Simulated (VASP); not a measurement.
Crystal: CdSnTe2.

```
Cd Sn Te
1.0
     2.24199    1.29441    7.10762
    -2.24199    1.29441    7.10762
     0.00000   -2.58882    7.10762
Cd Sn Te
1 1 2
Direct
  0.00000 0.00000 0.00000
  0.50000 0.50000 0.50000
  0.74560 0.74560 0.74560
  0.25440 0.25440 0.25440
```

```yaml
Program: VASP 6.6.1
Task: relaxation of cell and atoms
Functional: PBEsol
Potentials_or_basis: VASP PAW PBE potentials, release 64 (Cd, Sn_d, Te)
Cutoff: 500 eV
k_mesh: 6 × 6 × 6
Occupations: fermi-dirac, width 0.05 eV
Spin: no spin polarisation
```

At the start: pressure -2.8 GPa; volume 30.94 Å³/atom.

Question: How do energy, volume and symmetry change on relaxing?

Answer: Over 3 steps the energy falls by 17.8 meV/atom and the volume is 29.01 Å³/atom (-6.2 %); space group R-3m (No. 166, to 0.1 Å) before and after.

Step by step:
```tsv
step	energy change (eV)	largest force (eV/Å)	pressure (GPa)	volume (Å³)
1	0.0000	0.0363	-2.80	123.76
2	-0.0672	0.0127	0.78	114.34
3	-0.0714	0.0200	0.01	116.06
```

Final structure:
```
Cd Sn Te
1.0
     2.19313    1.26620    6.96549
    -2.19313    1.26620    6.96549
     0.00000   -2.53241    6.96549
Cd Sn Te
1 1 2
Direct
  0.00000 0.00000 0.00000
  0.50000 0.50000 0.50000
  0.74553 0.74553 0.74553
  0.25447 0.25447 0.25447
```

Caveat: the PAW data sets were made with another functional, which shifts forces and pressure a little.

Run time: the PBEsol cell relaxation behind this (4 atoms in its input) took 6.6 min of wall time on one MPI rank of Intel Xeon Platinum 8375C (Ice Lake). Launch command: `mpirun -np 1 vasp_std > vasp.out`. The host was shared with other jobs.
